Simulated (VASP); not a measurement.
# BaZrO3 (Pm-3m) in VASP: a series of runs

BaZrO3 is run at these levels: r2SCAN; tasks: single point.

Everything below comes from runs of VASP 6.6.1. Logs are shortened: lines on timing, memory, paths and dates and some standing lists are left out, and cuts for length are marked.

**1. The cell of the first run**

It takes space group Pm-3m (No. 221, cubic). The conventional cell has a = 4.163 Å, b = 4.163 Å, c = 4.163 Å, α = 90.00°, β = 90.00°, γ = 90.00°. Within 3.9 Å of Ba (site symmetry m-3m) lie 12 O at 2.94 Å and 8 Zr at 3.61 Å. Zr (site symmetry m-3m) has 6 O at 2.08 Å within 2.8 Å. Within 2.8 Å of O (site symmetry 4/mmm) lie 2 Zr at 2.08 Å.

**2. Single point, r2SCAN (14.43 Å³/atom)**

The input, POSCAR:

```
BaZrO3
1.0
    4.1626965277      0.0000000000      0.0000000000
    0.0000000000      4.1626965277      0.0000000000
    0.0000000000      0.0000000000      4.1626965277
Ba Zr O
1 1 3
Direct
    0.0000000000      0.0000000000      0.0000000000
    0.5000000000      0.5000000000      0.5000000000
    0.0000000000      0.5000000000      0.5000000000
    0.5000000000      0.0000000000      0.5000000000
    0.5000000000      0.5000000000      0.0000000000
```

The input, INCAR.step1:

```
SYSTEM = BaZrO3
PREC = Accurate ; ENCUT = 1480
ISMEAR = 0 ; SIGMA = 0.02
LREAL = .FALSE. ; LASPH = .TRUE.
NELM = 120 ; NBANDS = 28
GGA = PE ; ALGO = Normal
EDIFF = 1E-5 ; LWAVE = .TRUE.
LCHARG = .FALSE. ; GGA_COMPAT = .FALSE.
```

The input, INCAR.step2:

```
SYSTEM = BaZrO3
PREC = Accurate ; ENCUT = 1480
EDIFF = 1E-6 ; ISMEAR = 0
SIGMA = 0.02 ; LREAL = .FALSE.
LASPH = .TRUE. ; NELM = 120
ALGO = Normal ; ISIF = 2
LWAVE = .FALSE. ; LCHARG = .FALSE.
METAGGA = R2SCAN ; LMIXTAU = .TRUE.
NBANDS = 28 ; ISTART = 1
GGA_COMPAT = .FALSE.
```

The input, KPOINTS:

```
Automatic mesh
0
G
  6 6 6
  0 0 0
```

Potentials or basis: VASP PAW PBE potentials, release 64 (Ba_sv, Zr_sv, O_h).

Command:

```
cat potpaw_PBE.64/Ba_sv/POTCAR potpaw_PBE.64/Zr_sv/POTCAR potpaw_PBE.64/O_h/POTCAR > POTCAR
cp INCAR.step1 INCAR
mpirun -np 1 vasp_std > vasp.out
cp INCAR.step2 INCAR
mpirun -np 1 vasp_std > vasp.out
```

OUTCAR:

```text
SYSTEM = BaZrO3
   PREC = Accurate
   ENCUT = 1480
   EDIFF = 1E-6
   ISMEAR = 0
   LREAL = .FALSE.
   LASPH = .TRUE.
   NELM = 120
   ISIF = 2
   METAGGA = R2SCAN
   ISTART = 1

 ion  position               nearest neighbor table
   1  0.000  0.000  0.000-   3 2.94   4 2.94   5 2.94   3 2.94   4 2.94   3 2.94   5 2.94   3 2.94
                             4 2.94   5 2.94   4 2.94   5 2.94   2 3.61   2 3.61   2 3.61   2 3.61
   2  0.500  0.500  0.500-   3 2.08   4 2.08   5 2.08   5 2.08   4 2.08   3 2.08   1 3.61   1 3.61
                             1 3.61   1 3.61   1 3.61   1 3.61   1 3.61   1 3.61
   3  0.000  0.500  0.500-   2 2.08   2 2.08   1 2.94   1 2.94   1 2.94   1 2.94
   4  0.500  0.000  0.500-   2 2.08   2 2.08   1 2.94   1 2.94   1 2.94   1 2.94
   5  0.500  0.500  0.000-   2 2.08   2 2.08   1 2.94   1 2.94   1 2.94   1 2.94

  LATTYP: Found a simple cubic cell.
 ALAT       =     4.1626965277

  Lattice vectors:

 A1 = (   4.1626965277,   0.0000000000,   0.0000000000)
 A2 = (   0.0000000000,   4.1626965277,   0.0000000000)
 A3 = (   0.0000000000,   0.0000000000,   4.1626965277)

Analysis of symmetry for initial positions (statically):
=====================================================================
 Subroutine PRICEL returns:
 Original cell was already a primitive cell.

 Routine SETGRP: Setting up the symmetry group for a
 simple cubic supercell.

 Subroutine GETGRP returns: Found 48 space group operations
 (whereof 48 operations were pure point group operations)
 out of a pool of 48 trial point group operations.

The static configuration has the point symmetry O_h .

Analysis of symmetry for dynamics (positions and initial velocities):
=====================================================================
 Subroutine PRICEL returns:
 Original cell was already a primitive cell.

 Routine SETGRP: Setting up the symmetry group for a
 simple cubic supercell.

 Subroutine GETGRP returns: Found 48 space group operations
 (whereof 48 operations were pure point group operations)
 out of a pool of 48 trial point group operations.

The dynamic configuration has the point symmetry O_h .

 Subroutine INISYM returns: Found 48 space group operations
 (whereof 48 operations are pure point group operations),
 and found     1 'primitive' translations

----------------------------------------------------------------------------------------

                                     Primitive cell

  volume of cell :      72.1314

  direct lattice vectors                    reciprocal lattice vectors
     4.162696528  0.000000000  0.000000000     0.240228898  0.000000000  0.000000000
     0.000000000  4.162696528  0.000000000     0.000000000  0.240228898  0.000000000
     0.000000000  0.000000000  4.162696528     0.000000000  0.000000000  0.240228898

  length of vectors
     4.162696528  4.162696528  4.162696528     0.240228898  0.240228898  0.240228898

  position of ions in fractional coordinates (direct lattice)
     0.000000000  0.000000000  0.000000000
     0.500000000  0.500000000  0.500000000
     0.000000000  0.500000000  0.500000000
     0.500000000  0.000000000  0.500000000
     0.500000000  0.500000000  0.000000000

  ion indices of the primitive-cell ions
   primitive index   ion index
                 1           1
                 2           2
                 3           3
                 4           4
                 5           5

----------------------------------------------------------------------------------------

 KPOINTS: Automatic mesh

Automatic generation of k-mesh.
 Grid dimensions read from file:
 generate k-points for:    6    6    6

 Generating k-lattice:

  Cartesian coordinates                     Fractional coordinates (reciprocal lattice)
     0.040038150  0.000000000  0.000000000     0.166666667  0.000000000  0.000000000
     0.000000000  0.040038150  0.000000000     0.000000000  0.166666667  0.000000000
     0.000000000  0.000000000  0.040038150     0.000000000  0.000000000  0.166666667

  Length of vectors
     0.040038150  0.040038150  0.040038150

  Shift w.r.t. Gamma in fractional coordinates (k-lattice)
     0.000000000  0.000000000  0.000000000

 Subroutine IBZKPT returns following result:
 ===========================================

 Found     20 irreducible k-points:

 Following reciprocal coordinates:
            Coordinates               Weight
  0.000000  0.000000  0.000000      1.000000
  0.166667  0.000000  0.000000      6.000000
  0.333333  0.000000  0.000000      6.000000
  0.500000  0.000000  0.000000      3.000000
  0.166667  0.166667  0.000000     12.000000
  0.333333  0.166667  0.000000     24.000000
[... 12 lines left out ...]
  0.500000  0.500000  0.333333      6.000000
  0.500000  0.500000  0.500000      1.000000
   k-points           NKPTS =     20   k-points in BZ     NKDIM =     20   number of bands    NBANDS=     28
   number of dos      NEDOS =    301   number of ions     NIONS =      5
   total plane-waves  NPLWV = 157464
   dimension x,y,z NGX =    54 NGY =   54 NGZ =   54
   dimension x,y,z NGXF=   108 NGYF=  108 NGZF=  108
   ions per type =               1   1   3
   NGX,Y,Z   is equivalent  to a cutoff of  21.57, 21.57, 21.57 a.u.
   NGXF,Y,Z  is equivalent  to a cutoff of  43.13, 43.13, 43.13 a.u.
 SYSTEM =  BaZrO3
   PREC   = accura    normal or accurate (medium, high low for compatibility)
   ISTART =      1    job   : 0-new  1-cont  2-samecut
   ICHARG =      0    charge: 1-file 2-atom 10-const
   ISPIN  =      1    spin polarized calculation?
   LNONCOLLINEAR =      F non collinear calculations
   LSORBIT =      F    spin-orbit coupling
   LASPH  =      T    aspherical Exc in radial PAW
   ENCUT  = 1480.0 eV 108.78 Ry   10.43 a.u.  13.06 13.06 13.06*2*pi/ulx,y,z
   NELM   =    120;   NELMIN=  2; NELMDL=  0     # of ELM steps
   EDIFF  = 0.1E-05   stopping-criterion for ELM
   LREAL  =      F    real-space projection
   EDIFFG = 0.1E-04   stopping-criterion for IOM
   NSW    =      0    number of steps for IOM
   IBRION =     -1    ionic relax: 0-MD 1-quasi-New 2-CG
   NFREE  =      0    steps in history (QN), initial steepest desc. (CG)
   ISIF   =      2    stress and relaxation
   ISYM   =      2    0-nonsym 1-usesym 2-fastsym
   POTIM  = 0.5000    time-step for ionic-motion
   TEBEG  =    0.0;   TEEND  =   0.0 temperature during run
   PSTRESS=    0.0 pullay stress
   NELECT =      40.0000    total number of electrons
   NUPDOWN=      -1.0000    fix difference up-down
   EMIN   =  10.00;   EMAX   =-10.00  energy-range for DOS
   EFERMI =   0.00;   METHOD = LEGACY
   ISMEAR =     0;   SIGMA  =   0.02  broadening in eV -4-tet -1-fermi 0-gaus
   EFERMI_NEDOS =   21; number of points for ismear=-14 and -15
   IALGO  =     38    algorithm
   IMIX   =      4    mixing-type and parameters
     AMIX     =   0.40;   BMIX     =  1.00
     AMIX_MAG =   1.60;   BMIX_MAG =  1.00
  volume/ion in A,a.u.               =      14.43        97.35
  Fermi-wavevector in a.u.,A,eV,Ry     =   1.344993  2.541669 24.613029  1.809007
  Thomas-Fermi vector in A             =   2.472942
   LORBIT       =      0    0 simple, 1 ext, 2 COOP (PROOUT), +10 PAW based schemes
   METAGGA = R2SCAN    functional components
   LHFCALC =     F    Hartree Fock is set to
   AEXX    =    0.0000 exact exchange contribution
   IVDW    =     0    specifies the selected vdW correction
   LEPSILON=     F    determine dielectric tensor
   LRPA    =     F    only Hartree local field effects (RPA)
 non-spin polarized calculation
 Gauss-broadening in eV      SIGMA  =   0.02
  energy-cutoff  :     1480.00
  volume of cell :       72.13
 maximum number of plane-waves:      9358
 NGX is ok and might be reduce to    54
   NGX = 27   NGY = 27   NGZ = 27

 number of electron      39.9999998 magnetization

 Free energy of the ion-electron system (eV)
  ---------------------------------------------------
  ext. energy  EPLUGINS =         0.00000000
  ---------------------------------------------------
  free energy    TOTEN  =       -85.09037588 eV

  energy without entropy =      -85.09037588  energy(sigma->0) =      -85.09037588

 E-fermi :   4.1017     XC(G=0): -11.5066

 val. band max:        3.9439263384   @ k =   0.5000   0.5000   0.5000
 cond. band min:       7.7092458526   @ k =   0.0000   0.0000   0.0000
 fundamental gap:      3.7653195141
 Fermi energy:         4.1017380629

 k-point     1 :       0.0000    0.0000    0.0000
  band No.  band energies     occupation
      1     -44.4229      2.00000
      2     -21.9855      2.00000
      3     -21.8955      2.00000
      4     -21.8955      2.00000
      5     -21.8955      2.00000
      6     -13.4259      2.00000
[... 20 lines left out ...]
     27      12.1599      0.00000
     28      12.1599      0.00000

 k-point     2 :       0.1667    0.0000    0.0000
  band No.  band energies     occupation
      1     -44.4219      2.00000
      2     -22.1061      2.00000
      3     -21.8936      2.00000
      4     -21.8936      2.00000
      5     -21.8387      2.00000
      6     -13.4404      2.00000
[... 20 lines left out ...]
     27      12.1621      0.00000
     28      12.8930      0.00000

 k-point     3 :       0.3333    0.0000    0.0000
  band No.  band energies     occupation
      1     -44.4197      2.00000
      2     -22.2788      2.00000
      3     -21.8896      2.00000
      4     -21.8896      2.00000
      5     -21.7851      2.00000
      6     -13.5570      2.00000
[... 20 lines left out ...]
     27      12.2890      0.00000
     28      12.8414      0.00000

 k-point     4 :       0.5000    0.0000    0.0000
  band No.  band energies     occupation
      1     -44.4187      2.00000
      2     -22.3558      2.00000
      3     -21.8876      2.00000
      4     -21.8876      2.00000
      5     -21.7638      2.00000
      6     -13.6199      2.00000
[... 20 lines left out ...]
     27      12.1515      0.00000
     28      13.2894      0.00000

 k-point     5 :       0.1667    0.1667    0.0000
  band No.  band energies     occupation
      1     -44.4208      2.00000
      2     -22.1278      2.00000
      3     -21.9769      2.00000
      4     -21.8916      2.00000
      5     -21.7986      2.00000
      6     -13.3919      2.00000
[... 20 lines left out ...]
     27      12.6400      0.00000
     28      12.8417      0.00000

 k-point     6 :       0.3333    0.1667    0.0000
  band No.  band energies     occupation
      1     -44.4187      2.00000
      2     -22.2526      2.00000
      3     -21.9873      2.00000
      4     -21.8877      2.00000
      5     -21.7848      2.00000
      6     -13.4423      2.00000
[... 339 lines left out ...]
      5     -21.8321      2.00000
      6     -12.5803      2.00000
[... 20 lines left out ...]
     27      12.9735      0.00000
     28      12.9735      0.00000

 k-point    18 :       0.5000    0.3333    0.3333
  band No.  band energies     occupation
      1     -44.4124      2.00000
      2     -22.2115      2.00000
      3     -22.1240      2.00000
      4     -22.1215      2.00000
      5     -21.8430      2.00000
      6     -12.5275      2.00000
[... 20 lines left out ...]
     27      12.9364      0.00000
     28      13.6419      0.00000

 k-point    19 :       0.5000    0.5000    0.3333
  band No.  band energies     occupation
      1     -44.4113      2.00000
      2     -22.1975      2.00000
      3     -22.1975      2.00000
      4     -22.1202      2.00000
      5     -21.8449      2.00000
      6     -12.4395      2.00000
[... 20 lines left out ...]
     27      13.2070      0.00000
     28      13.9639      0.00000

 k-point    20 :       0.5000    0.5000    0.5000
  band No.  band energies     occupation
      1     -44.4103      2.00000
      2     -22.1947      2.00000
      3     -22.1947      2.00000
      4     -22.1947      2.00000
      5     -21.8348      2.00000
      6     -12.1234      2.00000
[... 20 lines left out ...]
     27      13.8346      0.00000
     28      13.8346      0.00000

------------------------ aborting loop because EDIFF is reached ----------------------------------------

  FORCE on cell =-STRESS in cart. coord.  units (eV):
  Direction    XX          YY          ZZ          XY          YZ          ZX
  --------------------------------------------------------------------------------------
  -------------------------------------------------------------------------------------
  Total        2.8495601      2.8495601      2.8495601      0.0000000      0.0000000     -0.0000000
  in kB       63.2942347     63.2942347     63.2942347      0.0000000      0.0000000     -0.0000000
  external PRESSURE =      63.2942347 kB  Pullay stress =       0.0000000 kB

 VOLUME and BASIS-vectors are now :
 -----------------------------------------------------------------------------
  energy-cutoff  :     1480.00
  volume of cell :       72.13
      direct lattice vectors                 reciprocal lattice vectors
     4.162696528  0.000000000  0.000000000     0.240228898  0.000000000  0.000000000
     0.000000000  4.162696528  0.000000000     0.000000000  0.240228898  0.000000000
     0.000000000  0.000000000  4.162696528     0.000000000  0.000000000  0.240228898

 POSITION                                       TOTAL-FORCE (eV/Angst)
 -----------------------------------------------------------------------------------
      0.00000      0.00000      0.00000         0.000000      0.000000      0.000000
      2.08135      2.08135      2.08135         0.000000      0.000000      0.000000
      0.00000      2.08135      2.08135         0.000000      0.000000      0.000000
      2.08135      0.00000      2.08135         0.000000      0.000000      0.000000
      2.08135      2.08135      0.00000         0.000000      0.000000      0.000000
 -----------------------------------------------------------------------------------
    total drift:                                0.000000      0.000000      0.000000

  FREE ENERGIE OF THE ION-ELECTRON SYSTEM (eV)
  ---------------------------------------------------
  free  energy   TOTEN  =       -85.0903758784 eV

  energy  without entropy=      -85.0903758784  energy(sigma->0) =      -85.09037588
```

Run time: 11 min. Hardware: 1 thread of Intel Xeon Platinum 8375C at 2.90GHz (Ice Lake), shared host; peak memory 0.56 GiB.

Results:

- Free energy: -85.0904 eV
- Pressure: 6.3 GPa
- Band gap on the k mesh: 3.77 eV (least direct gap 3.98 eV)

Caveat: the cell stands under pressure; the PAW data sets were made with another functional, which shifts forces and pressure a little; spin-orbit coupling is left out, which moves the levels of the heavy elements. A k mesh can miss the band edges.

**3. Single point, r2SCAN**

This run uses another cell than the first one, of 14.87 Å³/atom.

Edit POSCAR of step 2 so:

```diff
@@ -2,5 +2,5 @@
 1.0
-    4.1626965277      0.0000000000      0.0000000000
-    0.0000000000      4.1626965277      0.0000000000
-    0.0000000000      0.0000000000      4.1626965277
+    4.2051759568      0.0000000000      0.0000000000
+    0.0000000000      4.2051759568      0.0000000000
+    0.0000000000      0.0000000000      4.2051759568
 Ba Zr O
```

The input, INCAR.step1:

```
PREC     = Accurate       # precision mode
ENCUT    = 1480           # plane-wave cutoff, eV
ISMEAR   = 0              # smearing method
SIGMA    = 0.02           # smearing width, eV
LREAL    = F              # projectors in reciprocal space
LASPH    = T              # aspherical terms in the spheres
NELM     = 120            # most SCF steps
NBANDS   = 28             # bands
GGA      = PE             # functional
ALGO     = Normal         # electronic algorithm
EDIFF    = 1E-5           # SCF threshold, eV
LWAVE    = T              # write WAVECAR
LCHARG   = F              # write CHGCAR
GGA_COMPAT= F
```

The input, INCAR.step2:

```
PREC     = Accurate       # precision mode
ENCUT    = 1480           # plane-wave cutoff, eV
EDIFF    = 1E-6           # SCF threshold, eV
ISMEAR   = 0              # smearing method
SIGMA    = 0.02           # smearing width, eV
LREAL    = F              # projectors in reciprocal space
LASPH    = T              # aspherical terms in the spheres
NELM     = 120            # most SCF steps
ALGO     = Normal         # electronic algorithm
ISIF     = 2              # what is computed and relaxed
LWAVE    = F              # write WAVECAR
LCHARG   = F              # write CHGCAR
METAGGA  = R2SCAN         # meta-GGA
LMIXTAU  = T            
NBANDS   = 28             # bands
ISTART   = 1            
GGA_COMPAT= F
```

The input, KPOINTS:

```
regular mesh
0
Gamma
  6 6 6
```

Potentials or basis: VASP PAW PBE potentials, release 64 (Ba_sv, Zr_sv, O_h).

Command:

```
cat potpaw_PBE.64/Ba_sv/POTCAR potpaw_PBE.64/Zr_sv/POTCAR potpaw_PBE.64/O_h/POTCAR > POTCAR
cp INCAR.step1 INCAR
mpirun -np 1 vasp_std > vasp.out
cp INCAR.step2 INCAR
mpirun -np 1 vasp_std > vasp.out
```

Run time: 15 min. Hardware: 1 thread of Intel Xeon Platinum 8259CL at 2.50GHz (Skylake/Cascade Lake), shared host; peak memory 0.57 GiB.

Results (log left out):

```yaml
Free_energy: -85.1421 eV
Pressure: 0.9 GPa
Band_gap_on_the_k_mesh: 3.69 eV (least direct gap 3.94 eV)
```

Levels at points of the mesh, in eV from the valence-band top:
| k point | band 17 | band 18 | band 19 | band 20 | band 21 | band 22 | band 23 | band 24 |
| --- | --- | --- | --- | --- | --- | --- | --- | --- |
| (0.00, 0.00, 0.00) | -1.00 | -0.25 | -0.25 | -0.25 | 3.69 | 3.69 | 3.69 | 5.16 |
| (0.50, 0.00, 0.00) | -1.71 | -1.66 | -0.49 | -0.49 | 4.12 | 6.17 | 6.17 | 6.94 |
| (0.50, 0.50, 0.00) | -0.94 | -0.94 | -0.84 | -0.07 | 6.14 | 6.14 | 6.94 | 7.09 |
| (0.50, 0.50, 0.50) | -2.55 | 0.00 | 0.00 | 0.00 | 6.59 | 6.59 | 6.59 | 7.46 |

Caveat: the PAW data sets were made with another functional, which shifts forces and pressure a little; spin-orbit coupling is left out, which moves the levels of the heavy elements.
